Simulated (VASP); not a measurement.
Here is a VASP 6.6.1 calculation.

File INCAR:

```
  PREC = Accurate
  ENCUT = 520
  EDIFF = 1E-6
  ISMEAR = 0
  SIGMA = 0.05
  LREAL = False
  LASPH = True
  NELM = 150
  ALGO = Normal
  ISIF = 2
  LWAVE = False
  LCHARG = True
  ISPIN = 2
  MAGMOM = 0.05 0
  LORBIT = 11
  LMAXMIX = 4
  GGA = PE
  LELF = True
  LVHAR = True
  NBANDS = 18
```

Contents of KPOINTS:

```
regular mesh
0
Gamma
  12 12 12
```

Contents of POSCAR:

```
ReS
1.0
    0.0000000000      2.5829419732      2.5829419732
    2.5829419732      0.0000000000      2.5829419732
    2.5829419732      2.5829419732      0.0000000000
Re S
1 1
Direct
    0.0000000000      0.0000000000      0.0000000000
    0.2500000000      0.2500000000      0.2500000000
```

Potentials or basis: VASP PAW PBE potentials, release 64 (Re, S).

Command:

```console
$ cat potpaw_PBE.64/Re/POTCAR potpaw_PBE.64/S/POTCAR > POTCAR
$ mpirun -np 1 vasp_std > vasp.out
```

(1) Estimate the net moment.

(2) Estimate the pressure.

## Answers

(1) 0.01 μB per cell.

(2) 9.7 GPa.

Caveat: the cell stands under pressure.

The PBE single point behind this (2 atoms in its input) took 54 s on one MPI rank of AMD EPYC 9R45 (Zen 5). The host was shared with other jobs, which can slow a run.
